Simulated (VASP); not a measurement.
# Mg (P1) in VASP: a series of runs, part 2 of 2

VASP 6.6.1.

## Step 4: Single point, PBE

Contents of INCAR:

```
SYSTEM = Mg
PREC     = Accurate       ! precision mode
ENCUT    = 520            ! plane-wave cutoff, eV
EDIFF    = 1E-7           ! SCF threshold, eV
ISMEAR   = -1             ! smearing method
SIGMA    = 0.11           ! smearing width, eV
LREAL    = Auto         
LASPH    = .True.         ! aspherical terms in the spheres
NELM     = 60             ! most SCF steps
ALGO     = Normal         ! electronic algorithm
ISIF     = 2              ! what is computed and relaxed
LWAVE    = .False.        ! write WAVECAR
LCHARG   = .False.        ! write CHGCAR
GGA      = PE             ! functional
NBANDS   = 60             ! bands
```

Contents of KPOINTS:

```
regular mesh
0
Gamma
  2 2 1
  0 0 0
```

Contents of POSCAR:

```
Mg
1.0
    9.6300000000      0.0000000000      0.0000000000
   -4.8150000000      8.3398250000      0.0000000000
    0.0000000000      0.0000000000     10.4260800000
Mg
36
Direct
   -0.0039014138      0.0665481590      0.0577877783
    0.1561072893      0.2854856067      0.3339126498
   -0.0360581461      0.0211755043      0.6408736553
    0.1358597654      0.2727994892      0.8203562605
    0.0135883848      0.3687967074      0.0456259687
    0.0761902259      0.5625777519      0.3054839403
   -0.0036030531      0.3408105086      0.5566329819
    0.1056736488      0.6053244523      0.7937786781
    0.0574604472      0.7249312785      0.0638399092
    0.0718799520      0.9468544004      0.3358213250
    0.0181178493      0.7162980039      0.5143927536
    0.1242281405      0.9051748688      0.8450539417
    0.2713352833      0.0726394139      0.0854299986
    0.4357853031      0.2302206581      0.3136749382
    0.2473767221      0.0753972655      0.5621384068
    0.4608667890      0.2248488428      0.7940184614
    0.4025073121      0.3711828486      0.0344616577
    0.4474415526      0.5777699172      0.2982712582
    0.3388930812      0.4280665362      0.5698786121
    0.4488727991      0.5794486095      0.7997828522
    0.3525123195      0.6686591145      0.0621614260
    0.3700956731      0.9463388021      0.3278029710
    0.3238796907      0.7200750615      0.5560958673
    0.4150113847      0.9106665907      0.8344363366
    0.5911879607      0.0155638757      0.0336463944
    0.7440878301      0.2009274775      0.3217028835
    0.5848325627      0.0461760289      0.5672505870
    0.8033756185      0.2902818704      0.8105155533
    0.7174287341      0.3973704484      0.0676188942
    0.8291622651      0.6396537098      0.2904351396
    0.7209543648      0.4065193214      0.4842663782
    0.7598040213      0.5941251765      0.7576001719
    0.7189691615      0.7049788215      0.0189428817
    0.6999981667      0.8986879221      0.2516286083
    0.6831812093      0.6975566034      0.5116975891
    0.7857654242      0.9451757081      0.8493220846
```

Potentials or basis: VASP PAW PBE potentials, release 64 (Mg).

Command:

```console
> cat potpaw_PBE.64/Mg/POTCAR > POTCAR
> mpirun -np 1 vasp_std > vasp.out
```

OUTCAR:

```text
SYSTEM = Mg
   PREC = Accurate
   ENCUT = 520
   EDIFF = 1E-7
   ISMEAR = -1
   LREAL = Auto
   LASPH = .True.
   NELM = 60
   ISIF = 2
   GGA = PE

 ion  position               nearest neighbor table
   1  0.996  0.067  0.058-  13 2.64  36 2.80   5 2.83   4 3.03  33 3.18  34 3.20  12 3.28  10 3.33
                             2 3.44  17 3.54   9 3.62
   2  0.156  0.285  0.334-  18 2.83  19 2.94  10 2.94   7 2.98  14 3.00   6 3.14   1 3.44  15 3.51
                             5 3.56  26 3.63
   3  0.964  0.021  0.641-  36 2.64  15 2.64   4 2.85   7 3.06  12 3.14  35 3.23  11 3.49  10 3.53
[... 53 lines left out ...]
  30  0.829  0.640  0.290-  10 2.74  31 2.81  11 2.82   6 2.83  35 2.90   9 3.05  29 3.08  33 3.19
                            34 3.32  18 3.42
  31  0.721  0.407  0.484-  26 2.70  30 2.81  11 2.94  14 2.99  35 3.01   7 3.11  27 3.16  32 3.29
                             6 3.51
  32  0.760  0.594  0.758-  20 2.96  35 2.97  33 3.02  28 3.20  16 3.29  31 3.29   8 3.30  11 3.33
                            36 3.40  12 3.41
  33  0.719  0.705  0.019-  36 2.72  29 3.00  32 3.02  34 3.12  17 3.14   1 3.18  30 3.19   9 3.20
                            20 3.21  21 3.40
  34  0.700  0.899  0.252-  26 2.82  18 2.86  25 2.95  33 3.12   1 3.20  35 3.29  30 3.32  10 3.49
                            22 3.52  21 3.55
  35  0.683  0.698  0.512-  30 2.90  18 2.97  32 2.97  31 3.01  19 3.08  11 3.14   3 3.23  34 3.29
                            20 3.58  23 3.60
  36  0.786  0.945  0.849-   3 2.64  33 2.72   1 2.80  25 2.99  28 3.27   4 3.28  32 3.40  24 3.42
                            20 3.43  12 3.47

  LATTYP: Found a hexagonal cell.
 ALAT       =     9.6300000000
 C/A-ratio  =     1.0826666667

  Lattice vectors:

 A1 = (   9.6300000000,   0.0000000000,   0.0000000000)
 A2 = (  -4.8150000000,   8.3398250000,   0.0000000000)
 A3 = (   0.0000000000,   0.0000000000,  10.4260800000)

Analysis of symmetry for initial positions (statically):
=====================================================================
 Subroutine PRICEL returns:
 Original cell was already a primitive cell.

 Routine SETGRP: Setting up the symmetry group for a
[... 192 lines left out ...]
   GGA     = PE    functional components
   LHFCALC =     F    Hartree Fock is set to
   AEXX    =    0.0000 exact exchange contribution
   IVDW    =     0    specifies the selected vdW correction
   LEPSILON=     F    determine dielectric tensor
   LRPA    =     F    only Hartree local field effects (RPA)
 non-spin polarized calculation
  energy-cutoff  :      520.00
  volume of cell :      837.34
 maximum number of plane-waves:     22581
 NGX is ok and might be reduce to    72

 number of electron      72.0000000 magnetization

 Free energy of the ion-electron system (eV)
  ---------------------------------------------------
  ext. energy  EPLUGINS =         0.00000000
  ---------------------------------------------------
  free energy    TOTEN  =       -45.12255339 eV

  energy without entropy =      -44.27946102  energy(sigma->0) =      -44.70100720

 E-fermi :   2.5071     XC(G=0):  -8.4149

 val. band max:        2.4856090763   @ k =   0.5000   0.5000   0.0000
 cond. band min:       2.5165479966   @ k =   0.0000   0.5000   0.0000
 fundamental gap:      0.0309389204
 Fermi energy:         2.5070835681

 k-point     1 :       0.0000    0.0000    0.0000
  band No.  band energies     occupation
      1      -4.3865      2.00000
      2      -3.1985      2.00000
      3      -2.8685      2.00000
      4      -2.4816      2.00000
      5      -2.3673      2.00000
      6      -2.2715      2.00000
[... 193 lines left out ...]
     47       3.8794      0.00001
     48       3.9496      0.00000
 [bands above 48 left out]

------------------------ aborting loop because EDIFF is reached ----------------------------------------

  FORCE on cell =-STRESS in cart. coord.  units (eV):
  Direction    XX          YY          ZZ          XY          YZ          ZX
  --------------------------------------------------------------------------------------
  -------------------------------------------------------------------------------------
  Total        9.4691470     22.5997795     15.9151666     -0.2708738      0.6623193      3.7140144
  in kB       18.1182881     43.2424714     30.4521172     -0.5182906      1.2672834      7.1064039
  external PRESSURE =      30.6042922 kB  Pullay stress =       0.0000000 kB

 VOLUME and BASIS-vectors are now :
 -----------------------------------------------------------------------------
  energy-cutoff  :      520.00
  volume of cell :      837.34
      direct lattice vectors                 reciprocal lattice vectors
     9.630000000  0.000000000  0.000000000     0.103842160  0.059953296  0.000000000
    -4.815000000  8.339825000  0.000000000     0.000000000  0.119906593  0.000000000
     0.000000000  0.000000000 10.426080000     0.000000000  0.000000000  0.095913325

 POSITION                                       TOTAL-FORCE (eV/Angst)
 -----------------------------------------------------------------------------------
      9.27200      0.55500      0.60250        -0.485128     -0.384400      0.693312
      0.12870      2.38090      3.48140        -0.493169     -0.436188     -0.671458
      9.18080      0.17660      6.68180        -0.431631     -0.384256     -1.115813
     -0.00520      2.27510      8.55310         0.201634      0.014275     -0.098807
     -1.64490      3.07570      0.47570        -0.090229      0.378609      0.491039
     -1.97510      4.69180      3.18500         0.690808     -0.343704     -0.253800
[... 28 lines left out ...]
      3.22030      5.81750      5.33500        -0.397388      0.527509      0.382936
      3.01590      7.88260      8.85510        -0.906755     -0.040147     -0.410539
 -----------------------------------------------------------------------------------
    total drift:                               -0.002512     -0.001831      0.004483

  FREE ENERGIE OF THE ION-ELECTRON SYSTEM (eV)
  ---------------------------------------------------
  free  energy   TOTEN  =       -45.1225533879 eV

  energy  without entropy=      -44.2794610196  energy(sigma->0) =      -44.70100720
```

OSZICAR:

```text
N       E                     dE             d eps       ncg     rms          rms(c)
DAV:   1     0.824040191634E+02    0.82404E+02   -0.20667E+04   480   0.872E+02
DAV:   2    -0.383116899908E+02   -0.12072E+03   -0.11193E+03   556   0.977E+01
DAV:   3    -0.456794100228E+02   -0.73677E+01   -0.69097E+01   608   0.181E+01
DAV:   4    -0.458471053675E+02   -0.16770E+00   -0.16607E+00   568   0.280E+00
DAV:   5    -0.458490457702E+02   -0.19404E-02   -0.19394E-02   568   0.378E-01    0.440E+00
DAV:   6    -0.452874268665E+02    0.56162E+00   -0.83360E-01   532   0.211E+00    0.263E+00
DAV:   7    -0.451636426152E+02    0.12378E+00   -0.29578E-01   568   0.125E+00    0.126E+00
DAV:   8    -0.451264556621E+02    0.37187E-01   -0.34595E-02   576   0.538E-01    0.287E-01
DAV:   9    -0.451229816470E+02    0.34740E-02   -0.42141E-03   544   0.186E-01    0.782E-02
DAV:  10    -0.451225450599E+02    0.43659E-03   -0.10249E-03   536   0.761E-02    0.276E-02
DAV:  11    -0.451225427539E+02    0.23060E-05   -0.14400E-04   568   0.302E-02    0.104E-02
DAV:  12    -0.451225485794E+02   -0.58255E-05   -0.12532E-05   536   0.952E-03    0.409E-03
DAV:  13    -0.451225528974E+02   -0.43180E-05   -0.10167E-06   568   0.279E-03    0.817E-04
DAV:  14    -0.451225533608E+02   -0.46342E-06   -0.62865E-08   288   0.691E-04    0.299E-04
DAV:  15    -0.451225533879E+02   -0.27107E-07   -0.19402E-08   288   0.373E-04
   1 F= -.45122553E+02 E0= -.44701007E+02  d E =-.843092E+00
```

It took 9.2 min on 1 thread of AMD EPYC 7R43 (Zen 3), shared host; peak memory 0.75 GiB.

What came out:

```
Free energy            : -45.1226 eV
Pressure               : 3.1 GPa
Largest force          : 2.183 eV/Å
Band gap on the k mesh : zero (bands 36 and 37 overlap by 0.47 eV)
```

Forces on the atoms (eV/Å):
```
Mg  -0.485 -0.384  0.693
Mg  -0.493 -0.436 -0.671
Mg  -0.432 -0.384 -1.116
Mg   0.202  0.014 -0.099
Mg  -0.090  0.379  0.491
Mg   0.691 -0.344 -0.254
Mg  -0.408  0.173  0.197
Mg   0.196 -0.508 -0.043
Mg  -0.021 -0.435  0.391
Mg  -0.571  0.523 -0.811
Mg  -0.058  0.023  1.426
Mg  -1.119  0.654 -0.865
Mg   1.379 -1.057  0.137
Mg  -0.376  1.987 -0.078
Mg   1.280  0.190  0.212
Mg  -0.236  0.556 -0.061
Mg  -0.620  1.255  0.133
Mg   0.160 -0.102 -0.009
Mg   0.556 -0.606 -0.277
Mg  -0.032  0.712  0.308
Mg  -0.199  0.017 -0.018
Mg   0.988 -1.933 -0.231
Mg   0.193 -0.114  0.020
Mg   0.091 -0.689 -1.216
Mg   0.505  1.052  1.360
Mg   0.494  0.199 -0.845
Mg   0.320  0.405  0.333
Mg  -0.086 -0.414 -0.246
Mg   0.063 -0.164  0.052
Mg  -0.984 -0.415 -1.092
Mg  -0.404 -0.082  1.234
Mg   0.468 -0.037  0.039
Mg  -0.073 -0.352  0.717
Mg   0.405 -0.171  0.217
Mg  -0.397  0.528  0.383
Mg  -0.907 -0.040 -0.411
```

Stress tensor (GPa, compression positive):
```
 1.81 -0.05  0.71
-0.05  4.32  0.13
 0.71  0.13  3.05
```

Caveat: the k points lie up to 0.60 Å⁻¹ apart; forces of over 1 eV/Å act on the atoms, so gaps and moduli don't describe the material at rest.

## Step 5: Overview

| cell | gap on the mesh (eV) | pressure (GPa) | largest force (eV/Å) |
| --- | --- | --- | --- |
| as given, atomic positions A | none | 2.9 | 1.61 |
| as given, atomic positions B | none | 2.8 | 1.81 |
| as given, atomic positions C | none | 3.1 | 2.18 |

Alike in all rows: task single point; level PBE; potentials or basis VASP PAW PBE potentials, release 64 (Mg); no spin polarisation; k mesh 2 × 2 × 1; cutoff (eV) 520; smearing fermi-dirac 0.11 eV.

Caveats: all runs use coarse meshes; forces of over 1 eV/Å act on the atoms, so gaps and moduli don't describe the material at rest.

Total energies depend on the potentials used, so only differences within one code and one set of settings carry meaning.

The gap in the log of VASP goes by the Fermi energy; the results here count the filled bands.